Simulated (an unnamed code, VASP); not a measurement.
## SnO2 in VASP and in the unnamed code

```
Sn O
1.0
    -1.99954    1.99954    5.10209
     1.99954   -1.99954    5.10209
     1.99954    1.99954   -5.10209
Sn O
2 4
Direct
  0.75000 0.25000 0.50000
  0.00000 0.00000 0.00000
  0.79637 0.79637 0.00000
  0.95363 0.45363 0.50000
  0.20363 0.20363 0.00000
  0.54637 0.04637 0.50000
```

Alike in both runs: task single point; functional r2SCAN; k mesh 10 × 10 × 10; occupations gaussian, width 0.05 eV; no spin polarisation.

|  | VASP | unnamed code |
| --- | --- | --- |
| version | VASP 6.6.1 | unnamed code |
| potentials or method | VASP PAW PBE potentials, release 64 (Sn_d, O) | scalar-relativistic, plane waves, PAW |
| plane-wave cutoff (eV) | 520 | 500 |
| valence electrons in the cell | 52 | 52 |

|  | VASP | unnamed code | unnamed code less VASP |
| --- | --- | --- | --- |
| gap on the k mesh at the Fermi level (eV) | 2.36 | 2.33 | -0.025 |
| least direct gap on the mesh (eV) | 2.77 | 2.74 | -0.026 |
| pressure (GPa) | 1.0 | 0.0 | -1.01 |
| traceless stress, the component that is largest in VASP (GPa) | 0.29 | 0.00 | -0.285 |
| rms of the force components (eV/Å) | 0.021 | 0.000 | -0.0205 |

VASP's potentials were made for PBE, not for r2SCAN. Atom by atom the forces differ by 0.020 eV/Å (rms over components).

Run times:

- unnamed code: 35 s of wall time on 1 thread of an Intel Xeon at 2.7 GHz, started by `dft run input.yaml --threads 1 --pin off --max-ram 2560MiB --backend cpu --events-out ev --progress --plain --runs-dir out`.

Each time is that of a single run on a shared host, so it is rough. A run may also have computed things that aren't shown. The unnamed code was a development build.
